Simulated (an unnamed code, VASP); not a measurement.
## One calculation of Pt, two programs

File INCAR:

```
PREC = Accurate
ENCUT = 520
EDIFF = 1E-7
ISMEAR = 0
SIGMA = 0.15
LREAL = F
LASPH = T
NELM = 100
ALGO = Fast
ISIF = 2
LWAVE = F
LCHARG = F
GGA = PS
NBANDS = 11
```

KPOINTS

```
regular mesh
0
Gamma
  26 26 26
```

File POSCAR:

```
Pt
1.0
    0.0000000000      1.9590303455      1.9590303455
    1.9884158007      0.0000000000      1.9590303455
    1.9884158007      1.9590303455      0.0000000000
Pt
1
Direct
    0.0000000000      0.0000000000      0.0000000000
```

Input for the unnamed code:

```yaml
crystal:
  lattice:
    - [0.0, 1.9590303455, 1.9590303455]
    - [1.9884158007, 0.0, 1.9590303455]
    - [1.9884158007, 1.9590303455, 0.0]
  atoms:
    - { symbol: Pt, position: [0.0, 0.0, 0.0] }
basis:
  ecutwfc: 420
kpoints:
  mp_grid: { grid: [26, 26, 26] }
hamiltonian:
  xc: pbesol
scf:
  occupations: { method: gaussian, width: 0.15 }
output:
  forces: true
  stress: true
  eigenvalues: true
```

Change from the starting cell: strain +0.0150 x Voigt [1, 0, 0, 0, 0, 0], atoms carried along.

Alike in both runs: task single point; functional PBEsol; k mesh 26 × 26 × 26; occupations gaussian, width 0.15 eV; no spin polarisation.

|  | VASP | unnamed code |
| --- | --- | --- |
| version | VASP 6.6.1 | unnamed code |
| potentials or method | VASP PAW PBE potentials, release 64 (Pt) | scalar-relativistic, plane waves, PAW |
| plane-wave cutoff (eV) | 520 | 420 |
| valence electrons in the cell | 10 | 18 |

```csv
,VASP,unnamed code,unnamed code less VASP
gap on the k mesh at the Fermi level (eV),none,none,-
pressure (GPa),-4.4,-4.0,+0.39
"traceless stress, the component that is largest in VASP (GPa)",-1.05,-1.06,-0.005
```

VASP's potentials were made for PBE, not for PBEsol. A gap of «none» marks a metal or a gap that the smearing closes. VASP's potentials hold 10 valence electrons a cell and the unnamed code's 18, so a difference there can come from the potentials and not from the codes.

Neither program's run includes spin-orbit coupling.

Time and hardware:

- unnamed code: 29 s of wall time on 1 thread of an Intel Xeon at 2.5 GHz (Skylake/Cascade Lake), started by `dft run input.yaml --threads 1 --pin off --max-ram 2560MiB --backend cpu --events-out ev --progress --plain --runs-dir out`.

Each run was timed once on a shared host, so it is rough. A time includes anything else that the run computed. The unnamed code was a development build. These times show the scale of the cost.
